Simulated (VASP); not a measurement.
A run of VASP 6.6.1 is set up as follows.

INCAR

```
SYSTEM = W
PREC = Accurate
ENCUT = 500
EDIFF = 1E-6
ISMEAR = 0
SIGMA = 0.1
LREAL = .FALSE.
LASPH = .TRUE.
NELM = 120
ALGO = Normal
ISIF = 2
LWAVE = .FALSE.
LCHARG = .FALSE.
GGA = PE
NBANDS = 13
GGA_COMPAT = .FALSE.
```

The input KPOINTS:

```
Automatic mesh
0
G
  18 18 18
  0 0 0
```

The input POSCAR:

```
W
1.0
   -1.6231432930      1.6231432930      1.6231432930
    1.6231432930     -1.6231432930      1.6231432930
    1.6231432930      1.6231432930     -1.6231432930
W
1
Direct
    0.0000000000      0.0000000000      0.0000000000
```

Potentials or basis: VASP PAW PBE potentials, release 64 (W_sv).

The run is started by

```sh
$ cat potpaw_PBE.64/W_sv/POTCAR > POTCAR
$ mpirun -np 1 vasp_std > vasp.out
```

(1) What does it give for the band gap on the k mesh?

(2) Estimate the pressure.

## Answers

(1) zero (bands 7 and 8 overlap by 5.74 eV).

(2) -15.4 GPa.

Caveat: the cell stands under tension; spin-orbit coupling is left out, which moves the levels of the heavy elements.

The PBE single point behind this needed 15 s of wall time on one MPI rank of Intel Xeon 8481C. The host was shared with other jobs, which can slow a run.
